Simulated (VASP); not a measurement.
# Rh3C (P1) in VASP: single point with PBE

Aim: the single point of Rh3C with PBE.

Program: VASP 6.6.1. These are calculated values, not measurements. Logs are shortened: lines on timing, memory, paths and dates and some standing lists are left out, and cuts for length are marked.

### Step 1. The cell of the first run

The typed cell holds 16 atoms: a = 5.435 Å, b = 6.734 Å, c = 4.756 Å, α = 87.63°, β = 93.47°, γ = 91.13°.

### Step 2. Single point, PBE

Contents of INCAR:

```
SYSTEM = Rh3C
PREC = Accurate ; ENCUT = 520
EDIFF = 1E-6 ; ISMEAR = -1
SIGMA = 0.1 ; LREAL = Auto
LASPH = .TRUE. ; NELM = 100
ALGO = Normal ; ISIF = 2
LWAVE = .FALSE. ; LCHARG = .FALSE.
GGA = PE ; NBANDS = 112
LUSENCCL = .FALSE.
```

Contents of KPOINTS:

```
Automatic mesh
0
Gamma
  4 3 4
  0.5 0.5 0
```

Contents of POSCAR:

```
Rh3C
1.0
    5.4321010000     -0.0519710000     -0.1651890000
   -0.0648010000      6.7324720000      0.1395120000
   -0.1429180000      0.0968060000      4.7532450000
Rh C
12 4
Direct
    0.0279960000      0.2477460000      0.8731050000
    0.4743900000      0.7524470000      0.3646440000
    0.5237760000      0.2402020000      0.6383430000
    0.9706530000      0.7539000000      0.1274540000
    0.1801460000      0.0623200000      0.3301270000
    0.3205540000      0.9423240000      0.8451840000
    0.6801200000      0.4363110000      0.1564910000
    0.8157910000      0.5637460000      0.6559790000
    0.8323290000      0.9356980000      0.6652250000
    0.6733090000      0.0589920000      0.1496170000
    0.3223770000      0.5579520000      0.8428430000
    0.1725970000      0.4472560000      0.3386830000
    0.8792320000      0.2549750000      0.4399130000
    0.6223050000      0.7512720000      0.9440960000
    0.3864020000      0.2515760000      0.0342430000
    0.1108350000      0.7497740000      0.5482050000
```

Potentials or basis: VASP PAW PBE potentials, release 64 (Rh_pv, C).

Run with:

```sh
$ cat potpaw_PBE.64/Rh_pv/POTCAR potpaw_PBE.64/C/POTCAR > POTCAR
$ mpirun -np 1 vasp_std > vasp.out
```

OUTCAR:

```text
SYSTEM = Rh3C
   PREC = Accurate
   ENCUT = 520
   EDIFF = 1E-6
   ISMEAR = -1
   LREAL = Auto
   LASPH = .TRUE.
   NELM = 100
   ISIF = 2
   GGA = PE

 ion  position               nearest neighbor table
   1  0.028  0.248  0.873-  15 2.05  13 2.17   9 2.55   5 2.56   8 2.59  11 2.61   6 2.64  10 2.67
                            12 2.71   7 2.75   3 2.90  12 2.97   3 2.98   5 3.08
   2  0.474  0.752  0.365-  14 2.20  16 2.21  10 2.52   8 2.57  12 2.61   5 2.65   9 2.66   7 2.68
                            11 2.74   6 2.82   6 2.84   4 2.90  11 2.92   4 2.99
   3  0.524  0.240  0.638-  15 2.07  13 2.20   6 2.47   5 2.61  11 2.67   9 2.67   8 2.67  12 2.69
                            10 2.76   7 2.77  10 2.84   1 2.90   7 2.92   1 2.98
   4  0.971  0.754  0.127-  14 2.04  16 2.10  12 2.50   5 2.55   9 2.55   7 2.64  10 2.65   6 2.66
                             8 2.71  11 2.79   2 2.90   8 2.94   2 2.99   9 3.02
   5  0.180  0.062  0.330-  15 2.20  13 2.21  16 2.34   4 2.55   1 2.56  12 2.60   3 2.61   6 2.62
                             6 2.64   2 2.65   9 2.65  10 2.84  10 2.86   1 3.08
   6  0.321  0.942  0.845-  14 2.12  16 2.21  15 2.32  10 2.47   3 2.47  11 2.59   5 2.62   5 2.64
                             1 2.64   4 2.66   9 2.74   2 2.82   2 2.84   9 2.96
   7  0.680  0.436  0.156-  13 2.05  15 2.07  14 2.33  11 2.51  10 2.54   8 2.62   4 2.64   8 2.64
                             2 2.68   1 2.75  12 2.76   3 2.77   3 2.92  12 2.94
   8  0.816  0.564  0.656-  16 2.09  14 2.22  13 2.40   9 2.51   2 2.57   1 2.59   7 2.62   7 2.64
                             3 2.67  12 2.68   4 2.71  11 2.84  11 2.87   4 2.94
   9  0.832  0.936  0.665-  16 2.10  14 2.14  13 2.38   8 2.51   1 2.55   4 2.55   5 2.65  10 2.66
                             2 2.66   3 2.67  10 2.68   6 2.74   6 2.96   4 3.02
  10  0.673  0.059  0.150-  15 2.08  13 2.19  14 2.33   6 2.47   2 2.52   7 2.54   4 2.65   9 2.66
                             1 2.67   9 2.68   3 2.76   5 2.84   3 2.84   5 2.86
  11  0.322  0.558  0.843-  14 2.11  16 2.16  15 2.25   7 2.51   6 2.59   1 2.61  12 2.62  12 2.62
                             3 2.67   2 2.74   4 2.79   8 2.84   8 2.87   2 2.92
  12  0.173  0.447  0.339-  13 2.10  16 2.34  15 2.37   4 2.50   5 2.60   2 2.61  11 2.62  11 2.62
                             8 2.68   3 2.69   1 2.71   7 2.76   7 2.94   1 2.97
  13  0.879  0.255  0.440-   7 2.05  12 2.10   1 2.17  10 2.19   3 2.20   5 2.21   9 2.38   8 2.40

  14  0.622  0.751  0.944-   4 2.04  11 2.11   6 2.12   9 2.14   2 2.20   8 2.22   7 2.33  10 2.33

  15  0.386  0.252  0.034-   1 2.05   3 2.07   7 2.07  10 2.08   5 2.20  11 2.25   6 2.32  12 2.37

  16  0.111  0.750  0.548-   8 2.09   4 2.10   9 2.10  11 2.16   2 2.21   6 2.21   5 2.34  12 2.34

  LATTYP: Found a triclinic cell.
 ALAT       =     8.7371300275
 B/A-ratio  =     0.7707598617
 C/A-ratio  =     1.3274092180
 COS(alpha) =     0.0016100741
 COS(beta)  =     0.5687755589
 COS(gamma) =     0.7830809255

  Lattice vectors:

 A1 = (  -5.4969020000,   6.7844430000,   0.3047010000)
 A2 = (  -0.0648010000,   6.7324720000,   0.1395120000)
 A3 = ( -10.7212840000,   0.0071360000,  -4.4228670000)

Analysis of symmetry for initial positions (statically):
=====================================================================
 Subroutine PRICEL returns:
 Original cell was already a primitive cell.

 Routine SETGRP: Setting up the symmetry group for a
 triclinic supercell.

 Subroutine GETGRP returns: Found  1 space group operations
 (whereof  1 operations were pure point group operations)
 out of a pool of  2 trial point group operations.

The static configuration has the point symmetry C_1 .

Analysis of symmetry for dynamics (positions and initial velocities):
=====================================================================
 Subroutine PRICEL returns:
 Original cell was already a primitive cell.

 Routine SETGRP: Setting up the symmetry group for a
 triclinic supercell.

 Subroutine GETGRP returns: Found  1 space group operations
 (whereof  1 operations were pure point group operations)
 out of a pool of  2 trial point group operations.

The dynamic configuration has the point symmetry C_1 .

 Subroutine INISYM returns: Found  1 space group operations
 (whereof  1 operations are pure point group operations),
 and found     1 'primitive' translations

----------------------------------------------------------------------------------------

                                     Primitive cell

  volume of cell :     173.5869

  direct lattice vectors                    reciprocal lattice vectors
     5.432101000 -0.051971000 -0.165189000     0.184274173  0.001659551  0.005506857
    -0.064801000  6.732472000  0.139512000     0.001330974  0.148608552 -0.002986587
    -0.142918000  0.096806000  4.753245000     0.006364995 -0.004304120  0.210661629

  length of vectors
     5.434860593  6.734229132  4.756378348     0.184363908  0.148644518  0.210801710

  position of ions in fractional coordinates (direct lattice)
     0.027996000  0.247746000  0.873105000
     0.474390000  0.752447000  0.364644000
     0.523776000  0.240202000  0.638343000
     0.970653000  0.753900000  0.127454000
     0.180146000  0.062320000  0.330127000
     0.320554000  0.942324000  0.845184000
[... 8 lines left out ...]
     0.386402000  0.251576000  0.034243000
     0.110835000  0.749774000  0.548205000

  ion indices of the primitive-cell ions
   primitive index   ion index
                 1           1
                 2           2
                 3           3
                 4           4
                 5           5
                 6           6
[... 8 lines left out ...]
                15          15
                16          16

----------------------------------------------------------------------------------------

 KPOINTS: Automatic mesh

Automatic generation of k-mesh.
 Grid dimensions read from file:
 generate k-points for:    4    3    4

 Generating k-lattice:

  Cartesian coordinates                     Fractional coordinates (reciprocal lattice)
     0.046068543  0.000414888  0.001376714     0.250000000  0.000000000  0.000000000
     0.000443658  0.049536184 -0.000995529    -0.000000000  0.333333333  0.000000000
     0.001591249 -0.001076030  0.052665407     0.000000000  0.000000000  0.250000000

  Length of vectors
     0.046090977  0.049548173  0.052700427

  Shift w.r.t. Gamma in fractional coordinates (k-lattice)
     0.500000000  0.500000000  0.000000000

 Subroutine IBZKPT returns following result:
 ===========================================

 Found     24 irreducible k-points:

 Following reciprocal coordinates:
            Coordinates               Weight
  0.125000  0.166667  0.000000      2.000000
  0.375000  0.166667  0.000000      2.000000
 -0.375000  0.166667  0.000000      2.000000
 -0.125000  0.166667  0.000000      2.000000
  0.125000  0.500000  0.000000      2.000000
  0.375000  0.500000  0.000000      2.000000
[... 16 lines left out ...]
  0.125000  0.500000  0.500000      2.000000
  0.375000  0.500000  0.500000      2.000000
   k-points           NKPTS =     24   k-points in BZ     NKDIM =     24   number of bands    NBANDS=    112
   number of dos      NEDOS =    301   number of ions     NIONS =     16
   total plane-waves  NPLWV =  72000
   dimension x,y,z NGX =    40 NGY =   50 NGZ =   36
   dimension x,y,z NGXF=    80 NGYF=  100 NGZF=   72
   ions per type =              12   4
   NGX,Y,Z   is equivalent  to a cutoff of  12.24, 12.34, 12.58 a.u.
   NGXF,Y,Z  is equivalent  to a cutoff of  24.47, 24.69, 25.17 a.u.
 SYSTEM =  Rh3C
   PREC   = accura    normal or accurate (medium, high low for compatibility)
   ISTART =      0    job   : 0-new  1-cont  2-samecut
   ICHARG =      2    charge: 1-file 2-atom 10-const
   ISPIN  =      1    spin polarized calculation?
   LNONCOLLINEAR =      F non collinear calculations
   LSORBIT =      F    spin-orbit coupling
   LASPH  =      T    aspherical Exc in radial PAW
   ENCUT  =  520.0 eV  38.22 Ry    6.18 a.u.  10.11 12.52  8.84*2*pi/ulx,y,z
   NELM   =    100;   NELMIN=  2; NELMDL= -5     # of ELM steps
   EDIFF  = 0.1E-05   stopping-criterion for ELM
   LREAL  =      T    real-space projection
   EDIFFG = 0.1E-04   stopping-criterion for IOM
   NSW    =      0    number of steps for IOM
   IBRION =     -1    ionic relax: 0-MD 1-quasi-New 2-CG
   NFREE  =      0    steps in history (QN), initial steepest desc. (CG)
   ISIF   =      2    stress and relaxation
   ISYM   =      2    0-nonsym 1-usesym 2-fastsym
   POTIM  = 0.5000    time-step for ionic-motion
   TEBEG  =    0.0;   TEEND  =   0.0 temperature during run
   PSTRESS=    0.0 pullay stress
   NELECT =     196.0000    total number of electrons
   NUPDOWN=      -1.0000    fix difference up-down
   EMIN   =  10.00;   EMAX   =-10.00  energy-range for DOS
   EFERMI =   0.00;   METHOD = LEGACY
   ISMEAR =    -1;   SIGMA  =   0.10  broadening in eV -4-tet -1-fermi 0-gaus
   EFERMI_NEDOS =   21; number of points for ismear=-14 and -15
   IALGO  =     38    algorithm
   IMIX   =      4    mixing-type and parameters
     AMIX     =   0.40;   BMIX     =  1.00
     AMIX_MAG =   1.60;   BMIX_MAG =  1.00
  volume/ion in A,a.u.               =      10.85        73.21
  Fermi-wavevector in a.u.,A,eV,Ry     =   1.704726  3.221465 39.539756  2.906090
  Thomas-Fermi vector in A             =   2.784076
   LORBIT       =      0    0 simple, 1 ext, 2 COOP (PROOUT), +10 PAW based schemes
   GGA     = PE    functional components
   LHFCALC =     F    Hartree Fock is set to
   AEXX    =    0.0000 exact exchange contribution
   IVDW    =     0    specifies the selected vdW correction
   LEPSILON=     F    determine dielectric tensor
   LRPA    =     F    only Hartree local field effects (RPA)
 non-spin polarized calculation
  energy-cutoff  :      520.00
  volume of cell :      173.59
 maximum number of plane-waves:      4692
   NGX = 21   NGY = 25   NGZ = 17

 number of electron     195.9999991 magnetization

 Free energy of the ion-electron system (eV)
  ---------------------------------------------------
  ext. energy  EPLUGINS =         0.00000000
  ---------------------------------------------------
  free energy    TOTEN  =      -115.40894247 eV

  energy without entropy =     -114.87407816  energy(sigma->0) =     -115.14151032

 E-fermi :  13.3541     XC(G=0): -14.4678

 val. band max:       13.3471133431   @ k =  -0.3750   0.1667   0.5000
 cond. band min:      13.3593674479   @ k =   0.1250  -0.1667   0.2500
 fundamental gap:      0.0122541048
 Fermi energy:        13.3540818137

 k-point     1 :       0.1250    0.1667    0.0000
  band No.  band energies     occupation
      1     -34.1855      2.00000
      2     -34.0954      2.00000
      3     -34.0505      2.00000
      4     -34.0084      2.00000
      5     -33.9640      2.00000
      6     -33.9366      2.00000
[... 102 lines left out ...]
    109      16.0908      0.00000
    110      16.1923      0.00000

 k-point     2 :       0.3750    0.1667    0.0000
  band No.  band energies     occupation
      1     -34.1696      2.00000
      2     -34.1083      2.00000
      3     -34.0437      2.00000
      4     -34.0112      2.00000
      5     -33.9897      2.00000
      6     -33.9211      2.00000
[... 2478 lines left out ...]
 k-point    24 :       0.3750    0.5000    0.5000
  band No.  band energies     occupation
      1     -34.1208      2.00000
      2     -34.1069      2.00000
      3     -34.0672      2.00000
      4     -34.0032      2.00000
      5     -33.9868      2.00000
      6     -33.9587      2.00000
[... 102 lines left out ...]
    109      16.0451      0.00000
    110      16.1876      0.00000
 [bands above 110 left out]

------------------------ aborting loop because EDIFF is reached ----------------------------------------

  FORCE on cell =-STRESS in cart. coord.  units (eV):
  Direction    XX          YY          ZZ          XY          YZ          ZX
  --------------------------------------------------------------------------------------
  -------------------------------------------------------------------------------------
  Total       27.8132223     51.0523995     35.0385921      2.2251322     -3.7922249      7.3327713
  in kB      256.7112677    471.2048844    323.4001908     20.5375878    -35.0015853     67.6802202
  external PRESSURE =     350.4387809 kB  Pullay stress =       0.0000000 kB

 VOLUME and BASIS-vectors are now :
 -----------------------------------------------------------------------------
  energy-cutoff  :      520.00
  volume of cell :      173.59
      direct lattice vectors                 reciprocal lattice vectors
     5.432101000 -0.051971000 -0.165189000     0.184274173  0.001659551  0.005506857
    -0.064801000  6.732472000  0.139512000     0.001330974  0.148608552 -0.002986587
    -0.142918000  0.096806000  4.753245000     0.006364995 -0.004304120  0.210661629

 POSITION                                       TOTAL-FORCE (eV/Angst)
 -----------------------------------------------------------------------------------
      0.01124      1.75101      4.18002         0.186267      0.568682     -1.001140
      2.47606      5.07647      1.75985        -1.104372     -0.162413      0.002946
      2.73841      1.65173      2.98119         1.320086      1.139764     -0.906977
      5.20562      5.03750      0.55066        -0.458984     -0.297858      0.513215
      0.92735      0.44216      1.54811        -0.037594      1.199022      0.198820
      1.55943      6.40933      4.09588        -0.957494     -2.452927     -1.228382
[... 8 lines left out ...]
      2.07778      1.67696      0.13403        -0.427708      0.169950      0.126364
      0.47513      5.09514      2.69205         0.557507      0.050541     -0.326946
 -----------------------------------------------------------------------------------
    total drift:                                0.009735     -0.021242     -0.005409

  FREE ENERGIE OF THE ION-ELECTRON SYSTEM (eV)
  ---------------------------------------------------
  free  energy   TOTEN  =      -115.4089424694 eV

  energy  without entropy=     -114.8740781607  energy(sigma->0) =     -115.14151032
```

Wall time 7.4 min (1 × NVIDIA H100 80GB with 1 thread of AMD EPYC 7R13 (Zen 3), shared host); peak memory 1.5 GiB.

What came out:

- Free energy: -115.4089 eV
- Pressure: 35.0 GPa
- Largest force: 2.906 eV/Å
- Band gap on the k mesh: zero (bands 98 and 99 overlap by 0.11 eV)

Forces on the atoms (eV/Å):
```
Rh   0.186  0.569 -1.001
Rh  -1.104 -0.162  0.003
Rh   1.320  1.140 -0.907
Rh  -0.459 -0.298  0.513
Rh  -0.038  1.199  0.199
Rh  -0.957 -2.453 -1.228
Rh   0.222 -0.710  1.174
Rh   0.399  0.386  0.755
Rh  -0.400 -0.070 -0.436
Rh   1.174  1.362  1.523
Rh  -0.317  1.548 -1.157
Rh  -0.103 -2.096  0.004
C    0.064 -0.471  0.698
C   -0.118 -0.163  0.061
C   -0.428  0.170  0.126
C    0.558  0.051 -0.327
```

Caveat: the cell stands under pressure; forces of over 1 eV/Å act on the atoms, so gaps and moduli don't describe the material at rest.
